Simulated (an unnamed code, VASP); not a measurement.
## Two plane-wave programs on AlGa3N4

INCAR

```
  PREC = Accurate
  ENCUT = 520
  EDIFF = 1E-7
  ISMEAR = 0
  SIGMA = 0.05
  LREAL = F
  LASPH = T
  NELM = 80
  ALGO = Normal
  ISIF = 2
  LWAVE = F
  LCHARG = F
  NBANDS = 41
```

File KPOINTS:

```
regular mesh
0
Gamma
  6 6 6
```

POSCAR

```
AlGa3N4
1.0
    4.4433871641      0.2771909232      0.2771909232
    0.2771909232      4.4433871641      0.2771909232
    0.2771909232      0.2771909232      4.4433871641
Al Ga N
1 3 4
Direct
    0.0000000000      0.0000000000      0.0000000000
    0.5000000000      0.5000000000      0.0000000000
    0.5000000000      0.0000000000      0.5000000000
    0.0000000000      0.5000000000      0.5000000000
    0.7548078379      0.7548078379      0.2451921621
    0.7548078379      0.2451921621      0.7548078379
    0.2451921621      0.7548078379      0.7548078379
    0.2451921621      0.2451921621      0.2451921621
```

Input for the unnamed code:

```yaml
crystal:
  lattice:
    - [4.4433871641, 0.2771909232, 0.2771909232]
    - [0.2771909232, 4.4433871641, 0.2771909232]
    - [0.2771909232, 0.2771909232, 4.4433871641]
  atoms:
    - { symbol: Al, position: [0.0, 0.0, 0.0] }
    - { symbol: Ga, position: [0.5, 0.5, 0.0] }
    - { symbol: Ga, position: [0.5, 0.0, 0.5] }
    - { symbol: Ga, position: [0.0, 0.5, 0.5] }
    - { symbol: "N", position: [0.7548078379, 0.7548078379, 0.2451921621] }
    - { symbol: "N", position: [0.7548078379, 0.2451921621, 0.7548078379] }
    - { symbol: "N", position: [0.2451921621, 0.7548078379, 0.7548078379] }
    - { symbol: "N", position: [0.2451921621, 0.2451921621, 0.2451921621] }
basis:
  ecutwfc: 520.0
kpoints:
  mp_grid: { grid: [6, 6, 6] }
hamiltonian:
  xc: lda
  pseudopotentials: { kind: paw, paw: { folder: soft_1 } }
scf:
  occupations: { method: gaussian, width: 0.05 }
output:
  forces: true
  stress: true
  eigenvalues: true
```

Alike in both runs: task single point; functional LDA; k mesh 6 × 6 × 6; occupations gaussian, width 0.05 eV; no spin polarisation.

|  | VASP | unnamed code |
| --- | --- | --- |
| version | VASP 6.6.1 | unnamed code |
| potentials or method | VASP PAW LDA potentials, release 64 (Al, Ga_d, N) | scalar-relativistic, plane waves, PAW |
| plane-wave cutoff (eV) | 520 | 520 |
| valence electrons in the cell | 62 | 62 |

The unnamed code gave:

* gap on the k mesh at the Fermi level (eV): 1.17
* least direct gap on the mesh (eV): 1.17
* pressure (GPa): 8.6
* traceless stress, the component that is largest in VASP (GPa): -22.00
* rms of the force components (eV/Å): 0.437

Q: Which values does VASP return?

A: gap on the k mesh at the Fermi level (eV): 1.16; least direct gap on the mesh (eV): 1.16; pressure (GPa): 9.7; traceless stress, the component that is largest in VASP (GPa): -22.36; rms of the force components (eV/Å): 0.477.

The unnamed code warns that its potentials were made for another functional, while VASP's fit it. LDA's correlation is that of Perdew and Zunger in VASP and of Perdew and Wang (1992) in the unnamed code. Atom by atom the forces differ by 0.041 eV/Å (rms over components).

Time and hardware:

|  | unnamed code | VASP |
| --- | --- | --- |
| wall time | 7.3 s | not given |
| run on | 2 threads | 1 core |
| processor | Arm Neoverse V2 | AMD EPYC 9R45 (Zen 5) |
| launch command | `dft run input.yaml --threads 2 --pin off --max-ram 4096MiB --backend cpu --events-out ev --progress --plain --runs-dir out` | `mpirun -np 1 vasp_std > vasp.out` |

Each time is that of a single run on a host shared with other jobs, which can slow it. A run may also have computed things that aren't shown. The unnamed code was a development build.
